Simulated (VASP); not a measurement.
A run of VASP 6.6.1 is set up as follows.

INCAR

```
PREC     = Accurate       # precision mode
ENCUT    = 500            # plane-wave cutoff, eV
EDIFF    = 1E-6           # SCF threshold, eV
ISMEAR   = 0              # smearing method
SIGMA    = 0.1            # smearing width, eV
LREAL    = F              # projectors in reciprocal space
LASPH    = T              # aspherical terms in the spheres
NELM     = 120            # most SCF steps
ALGO     = Normal         # electronic algorithm
ISIF     = 2              # what is computed and relaxed
LWAVE    = F              # write WAVECAR
LCHARG   = T              # write CHGCAR
GGA      = CA             # functional
LELF     = T              # ELF
LVHAR    = T            
NBANDS   = 12             # bands
GGA_COMPAT= F
```

File KPOINTS:

```
Automatic mesh
0
Gamma
  18 18 18
```

Contents of POSCAR:

```
Ag
1.0
    0.0000000000      2.0009107566      2.0009107566
    2.0009107566      0.0000000000      2.0009107566
    2.0009107566      2.0009107566      0.0000000000
Ag
1
Direct
    0.0000000000      0.0000000000      0.0000000000
```

Potentials or basis: VASP PAW LDA potentials, release 64 (Ag).

The run is started by

```bash
$ cat potpaw_LDA.64/Ag/POTCAR > POTCAR
$ mpirun -np 1 vasp_std > vasp.out
```

Question: Predict the band gap on the k mesh.

Answer: Zero (an odd number of electrons rules out a gap without spin polarisation).

Question: Predict the pressure.

Answer: 0.2 GPa.

Cost: the LDA single point behind this took 15 s on one MPI rank of Intel Xeon (Emerald Rapids). The host was shared with other jobs, which can slow a run.
